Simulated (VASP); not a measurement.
# Hf6NO16 (a cell with a defect) in VASP: further runs, part 2 of 2

VASP 6.6.1.

### Step 3. Single point, PBE

File INCAR:

```
  PREC = Accurate
  ENCUT = 520
  EDIFF = 1E-6
  ISMEAR = -1
  SIGMA = 0.01
  LREAL = False
  LASPH = True
  NELM = 120
  ALGO = Normal
  ISIF = 2
  LWAVE = False
  LCHARG = False
  GGA = PE
  NELECT = 162.0
  NBANDS = 98
  GGA_COMPAT = False
```

File KPOINTS:

```
Automatic mesh
0
Gamma
  1 1 1
  0.25 0.25 0.25
```

File POSCAR:

```
Hf6NO16
1.0
   -0.8929106187      5.2124939765      5.2775973300
    4.2687115496      0.0000000000      5.2725637241
    5.1616221682      5.2124939765     -0.0050336059
Hf N O
6 1 16
Direct
    0.4394478514      0.2436939996      0.0461465824
    0.9060785253      0.7798318041      0.5295921071
    0.0068797152      0.7506407086      0.9592574139
    0.0815634316      0.1671853404      0.4860654093
    0.5379630951      0.7297925010      0.9693488856
    0.9670193475      0.2180997761      0.0669055794
    0.4445160442      0.5150695459      0.4478991694
    0.0972710522      0.8265017832      0.6362471252
    0.6501282146      0.3388070816      0.0638142028
    0.0888276453      0.4010788668      0.1509890566
    0.6049693535      0.8839322659      0.6639753222
    0.3315764051      0.6343500136      0.9256958026
    0.8807135999      0.1337598846      0.3869490989
    0.3815538534      0.1015483724      0.3479834567
    0.8909743562      0.5679852676      0.8798947552
    0.2907272134      0.0223808230      0.0424166156
    0.9020469651      0.4666950716      0.5570825475
    0.0449616938      0.1145042653      0.8057941883
    0.5882370199      0.5941452272      0.3121351949
    0.2923104019      0.5588246924      0.3813629103
    0.6850256206      0.9618910907      0.9584133160
    0.4526965172      0.4033757093      0.6312199580
    0.9386714436      0.8539359151      0.2121964831
```

Potentials or basis: VASP PAW PBE potentials, release 64 (Hf_pv, N, O).

The run is started by

```bash
$ cat potpaw_PBE.64/Hf_pv/POTCAR potpaw_PBE.64/N/POTCAR potpaw_PBE.64/O/POTCAR > POTCAR
$ mpirun -np 1 vasp_std > vasp.out
```

OUTCAR:

```text
PREC = Accurate
   ENCUT = 520
   EDIFF = 1E-6
   ISMEAR = -1
   LREAL = False
   LASPH = True
   NELM = 120
   ISIF = 2
   GGA = PE
   NELECT = 162.0

 ion  position               nearest neighbor table
   1  0.439  0.244  0.046-  14 1.93   9 2.03  21 2.06  12 2.22  10 2.24  16 2.27  22 2.72   4 3.25
                             3 3.45   5 3.46   5 3.47   6 3.55
   2  0.906  0.780  0.530-  11 1.95  17 2.06   8 2.08  23 2.09  13 2.10  15 2.31  20 2.55   5 3.27
                             4 3.30   6 3.41   3 3.44   4 3.84
   3  0.007  0.751  0.959-  23 2.06   8 2.07  10 2.09  12 2.11  21 2.14  15 2.17  18 2.32   4 3.40
                             2 3.44   6 3.45   1 3.45   6 3.47   5 3.54
   4  0.082  0.167  0.486-  14 1.96  17 1.99   8 2.04  13 2.05  18 2.13  10 2.25   1 3.25   2 3.30
                             6 3.35   3 3.40   2 3.84
   5  0.538  0.730  0.969-  11 1.97  16 2.07  12 2.11   9 2.23  15 2.25  21 2.27  19 2.39  20 2.86
                             2 3.27   1 3.46   6 3.46   1 3.47   3 3.54
   6  0.967  0.218  0.067-  13 2.04  15 2.08  18 2.09  16 2.11   9 2.11  10 2.23  23 2.29   4 3.35
                             2 3.41   3 3.45   5 3.46   3 3.47   1 3.55
   7  0.445  0.515  0.448-  22 1.23  19 1.28  20 1.28
   8  0.097  0.827  0.636-   4 2.04   3 2.07   2 2.08
   9  0.650  0.339  0.064-   1 2.03   6 2.11   5 2.23
  10  0.089  0.401  0.151-   3 2.09   6 2.23   1 2.24   4 2.25
  11  0.605  0.884  0.664-   2 1.95   5 1.97
  12  0.332  0.634  0.926-   5 2.11   3 2.11   1 2.22
  13  0.881  0.134  0.387-   6 2.04   4 2.05   2 2.10
  14  0.382  0.102  0.348-   1 1.93   4 1.96
  15  0.891  0.568  0.880-   6 2.08   3 2.17   5 2.25   2 2.31
  16  0.291  0.022  0.042-   5 2.07   6 2.11   1 2.27
  17  0.902  0.467  0.557-   4 1.99   2 2.06
  18  0.045  0.115  0.806-   6 2.09   4 2.13   3 2.32
  19  0.588  0.594  0.312-   7 1.28   5 2.39
  20  0.292  0.559  0.381-   7 1.28   2 2.55   5 2.86
  21  0.685  0.962  0.958-   1 2.06   3 2.14   5 2.27
  22  0.453  0.403  0.631-   7 1.23   1 2.72
  23  0.939  0.854  0.212-   3 2.06   2 2.09   6 2.29

  LATTYP: Found a base centered monoclinic cell.
 ALAT       =    10.3232492453
 B/A-ratio  =     1.0098552990
 C/A-ratio  =     0.6571515134
 COS(beta)  =    -0.6284796799

  Lattice vectors:

 A1 = (  -5.1616221683,   5.2124939765,   0.0050336059)
 A2 = (  -5.1616221682,  -5.2124939765,   0.0050336059)
 A3 = (   4.2687115496,   0.0000000000,   5.2725637241)

Analysis of symmetry for initial positions (statically):
=====================================================================
 Subroutine PRICEL returns:
 Original cell was already a primitive cell.

 Routine SETGRP: Setting up the symmetry group for a
 base centered monoclinic supercell.

 Subroutine GETGRP returns: Found  1 space group operations
 (whereof  1 operations were pure point group operations)
 out of a pool of  4 trial point group operations.

The static configuration has the point symmetry C_1 .

Analysis of symmetry for dynamics (positions and initial velocities):
=====================================================================
 Subroutine PRICEL returns:
 Original cell was already a primitive cell.

 Routine SETGRP: Setting up the symmetry group for a
 base centered monoclinic supercell.

[... 102 lines left out ...]
            Coordinates               Weight
  0.250000  0.250000  0.250000      2.000000
  0.000000 -0.250000 -0.000000      2.000000
   k-points           NKPTS =      2   k-points in BZ     NKDIM =      2   number of bands    NBANDS=     98
   number of dos      NEDOS =    301   number of ions     NIONS =     23
   total plane-waves  NPLWV = 156800
   dimension x,y,z NGX =    56 NGY =   50 NGZ =   56
   dimension x,y,z NGXF=   112 NGYF=  100 NGZF=  112
   ions per type =               6   1  16
   NGX,Y,Z   is equivalent  to a cutoff of  12.46, 12.25, 12.69 a.u.
   NGXF,Y,Z  is equivalent  to a cutoff of  24.92, 24.51, 25.38 a.u.
 SYSTEM =  unknown system
   PREC   = accura    normal or accurate (medium, high low for compatibility)
   ISTART =      0    job   : 0-new  1-cont  2-samecut
   ICHARG =      2    charge: 1-file 2-atom 10-const
   ISPIN  =      1    spin polarized calculation?
   LNONCOLLINEAR =      F non collinear calculations
   LSORBIT =      F    spin-orbit coupling
   LASPH  =      T    aspherical Exc in radial PAW
   ENCUT  =  520.0 eV  38.22 Ry    6.18 a.u.  13.89 12.61 13.64*2*pi/ulx,y,z
   NELM   =    120;   NELMIN=  2; NELMDL= -5     # of ELM steps
   EDIFF  = 0.1E-05   stopping-criterion for ELM
   LREAL  =      F    real-space projection
   EDIFFG = 0.1E-04   stopping-criterion for IOM
   NSW    =      0    number of steps for IOM
   IBRION =     -1    ionic relax: 0-MD 1-quasi-New 2-CG
   NFREE  =      0    steps in history (QN), initial steepest desc. (CG)
   ISIF   =      2    stress and relaxation
   ISYM   =      2    0-nonsym 1-usesym 2-fastsym
   POTIM  = 0.5000    time-step for ionic-motion
   TEBEG  =    0.0;   TEEND  =   0.0 temperature during run
   PSTRESS=    0.0 pullay stress
   NELECT =     162.0000    total number of electrons
   NUPDOWN=      -1.0000    fix difference up-down
   EMIN   =  10.00;   EMAX   =-10.00  energy-range for DOS
   EFERMI =   0.00;   METHOD = LEGACY
   ISMEAR =    -1;   SIGMA  =   0.01  broadening in eV -4-tet -1-fermi 0-gaus
   EFERMI_NEDOS =   21; number of points for ismear=-14 and -15
   IALGO  =     38    algorithm
   IMIX   =      4    mixing-type and parameters
     AMIX     =   0.40;   BMIX     =  1.00
     AMIX_MAG =   1.60;   BMIX_MAG =  1.00
  volume/ion in A,a.u.               =      12.35        83.31
  Fermi-wavevector in a.u.,A,eV,Ry     =   1.357806  2.565881 25.084205  1.843637
  Thomas-Fermi vector in A             =   2.484693
   LORBIT       =      0    0 simple, 1 ext, 2 COOP (PROOUT), +10 PAW based schemes
   GGA     = PE    functional components
[... 5 lines left out ...]
 non-spin polarized calculation
  energy-cutoff  :      520.00
  volume of cell :      283.94
 maximum number of plane-waves:      7636
 NGX is ok and might be reduce to    56

 number of electron     161.9999998 magnetization

 Free energy of the ion-electron system (eV)
  ---------------------------------------------------
  ext. energy  EPLUGINS =         0.00000000
  ---------------------------------------------------
  free energy    TOTEN  =      -205.19398865 eV

  energy without entropy =     -205.18811614  energy(sigma->0) =     -205.19105240

 E-fermi :   1.4469     XC(G=0): -10.5496

 val. band max:        1.4198900517   @ k =   0.2500   0.2500   0.2500
 cond. band min:       1.4716320574   @ k =   0.0000  -0.2500  -0.0000
 fundamental gap:      0.0517420057
 Fermi energy:         1.4469322181

 k-point     1 :       0.2500    0.2500    0.2500
  band No.  band energies     occupation
      1     -27.8715      2.00000
      2     -27.8365      2.00000
      3     -27.8020      2.00000
      4     -27.7808      2.00000
      5     -27.7520      2.00000
      6     -27.7223      2.00000
[... 85 lines left out ...]
     92       7.7416      0.00000
     93       7.8591      0.00000

 k-point     2 :       0.0000   -0.2500   -0.0000
  band No.  band energies     occupation
      1     -27.8633      2.00000
      2     -27.8369      2.00000
      3     -27.7974      2.00000
      4     -27.7882      2.00000
      5     -27.7514      2.00000
      6     -27.7254      2.00000
[... 85 lines left out ...]
     92       7.7517      0.00000
     93       7.8340      0.00000
 [bands above 93 left out]

------------------------ aborting loop because EDIFF is reached ----------------------------------------

  FORCE on cell =-STRESS in cart. coord.  units (eV):
  Direction    XX          YY          ZZ          XY          YZ          ZX
  --------------------------------------------------------------------------------------
  -------------------------------------------------------------------------------------
  Total       11.6789386      8.7163970     11.7826705      1.3535140      1.1390548      0.3211353
  in kB       65.9003310     49.1837031     66.4856552      7.6374251      6.4273037      1.8120585
  external PRESSURE =      60.5232298 kB  Pullay stress =       0.0000000 kB

 VOLUME and BASIS-vectors are now :
 -----------------------------------------------------------------------------
  energy-cutoff  :      520.00
  volume of cell :      283.94
      direct lattice vectors                 reciprocal lattice vectors
    -0.892910619  5.212493977  5.277597330    -0.096792351  0.095923372  0.078363895
     4.268711550  0.000000000  5.272563724     0.096977163 -0.095923372  0.111147536
     5.161622168  5.212493977 -0.005033606     0.096792351  0.095923372 -0.078363895

 POSITION                                       TOTAL-FORCE (eV/Angst)
 -----------------------------------------------------------------------------------
      0.88606      2.53116      3.60389         0.328640     -0.019661      0.143517
      5.25338      7.48342      8.89096        -0.120825     -0.064812     -0.002203
      8.14945      5.03598      3.98928         0.219696     -0.034693      0.114396
      3.14972      2.95876      1.30951         0.349622     -0.053186      0.009295
      7.63833      7.85685      6.68215        -0.313798     -0.118881     -0.159070
      0.41288      5.38933      6.25315         0.023176      0.058529     -0.190863
[... 15 lines left out ...]
      4.57580      5.64991      4.51280         0.129126      0.430564     -0.211361
      3.90233      5.99889      9.45529        -0.058734      0.060148      0.035592
 -----------------------------------------------------------------------------------
    total drift:                                0.001147     -0.000733      0.000490

  FREE ENERGIE OF THE ION-ELECTRON SYSTEM (eV)
  ---------------------------------------------------
  free  energy   TOTEN  =      -205.1939886469 eV

  energy  without entropy=     -205.1881161449  energy(sigma->0) =     -205.19105240
```

It took 3 min on 1 thread of Intel Xeon (Emerald Rapids), shared host; peak memory 0.42 GiB.

What came out:

```
Free energy   : -205.1940 eV
Largest force : 0.497 eV/Å
```

Forces on the atoms (eV/Å):
```
Hf   0.329 -0.020  0.144
Hf  -0.121 -0.065 -0.002
Hf   0.220 -0.035  0.114
Hf   0.350 -0.053  0.009
Hf  -0.314 -0.119 -0.159
Hf   0.023  0.059 -0.191
N   -0.023 -0.086  0.082
O    0.040 -0.098 -0.066
O   -0.065  0.042  0.211
O   -0.257 -0.033 -0.022
O    0.125  0.289 -0.099
O    0.151  0.215 -0.064
O   -0.131  0.055  0.082
O   -0.194 -0.113  0.061
O    0.131 -0.057 -0.138
O   -0.146 -0.001  0.050
O   -0.152 -0.091  0.066
O   -0.045  0.061  0.008
O   -0.096 -0.050  0.288
O    0.035 -0.306 -0.146
O    0.069 -0.085 -0.053
O    0.129  0.431 -0.211
O   -0.059  0.060  0.036
```

Levels at points of the mesh, in eV from the Fermi level:
```csv
k point,band 77,band 78,band 79,band 80,band 81,band 82,band 83,band 84,band 85,band 86
"(0.25, 0.25, 0.25)",-0.46,-0.38,-0.29,-0.18,-0.03,0.13,3.30,5.06,5.39,5.58
```

Caveat: the k points lie up to 0.55 Å⁻¹ apart; the cell carries a net charge on a neutralising background, which shifts energy and pressure; the cell is charged against a uniform background, so pressure and absolute levels hang on convention; the standard files for N, O and F lose accuracy on very short bonds; spin-orbit coupling is left out, which moves the levels of the heavy elements.
